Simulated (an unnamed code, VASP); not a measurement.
**Two plane-wave programs on AlNi3**

```xyz
4
Lattice="0.0695 2.8775 2.8775 2.8775 0.0695 2.8775 2.8775 2.8775 0.0695" Properties=species:S:1:pos:R:3 pbc="T T T"
Al    2.9123    2.9123    2.9123
Ni    1.4561    1.4561    1.4561
Ni    0.0000    0.0000    0.0000
Ni    4.3684    4.3684    4.3684
```

Alike in both runs: task single point; functional PBEsol; k mesh 14 × 14 × 14; occupations gaussian, width 0.15 eV; no spin polarisation.

|  | VASP | unnamed code |
| --- | --- | --- |
| version | VASP 6.6.1 | unnamed code |
| potentials or method | VASP PAW PBE potentials, release 64 (Al, Ni) | scalar-relativistic, plane waves, PAW |
| plane-wave cutoff (eV) | 520 | 520 |
| valence electrons in the cell | 33 | 57 |

The unnamed code gave:

* gap on the k mesh at the Fermi level (eV): none
* pressure (GPa): -8.1
* traceless stress, the component that is largest in VASP (GPa): -2.98
* rms of the force components (eV/Å): 0.014

**Question.** What did VASP give for the same quantities?

**Answer.** gap on the k mesh at the Fermi level (eV): none; pressure (GPa): -8.0; traceless stress, the component that is largest in VASP (GPa): -2.95; rms of the force components (eV/Å): 0.013.

VASP's potentials were made for PBE, not for PBEsol, and the unnamed code warns of the same on its side. Atom by atom the forces differ by 0.001 eV/Å (rms over components). A gap of «none» marks a metal or a gap that the smearing closes. VASP's potentials hold 33 valence electrons a cell and the unnamed code's 57, so a difference there can come from the potentials and not from the codes.

Cost of the runs:

|  | VASP | unnamed code |
| --- | --- | --- |
| wall time | not given | 9.9 s |
| run on | 1 core | 4 threads |
| processor | virtual AMD Turin | AMD EPYC 7R43 (Zen 3) |
| launch command | `mpirun -np 1 vasp_std > vasp.out` | `dft run input.yaml --threads 4 --pin off --max-ram 8192MiB --backend cpu --events-out ev --progress --plain --runs-dir out` |

Each run was timed once on a shared host, so it is rough. A run may also have computed things that aren't shown. The unnamed code was a development build.
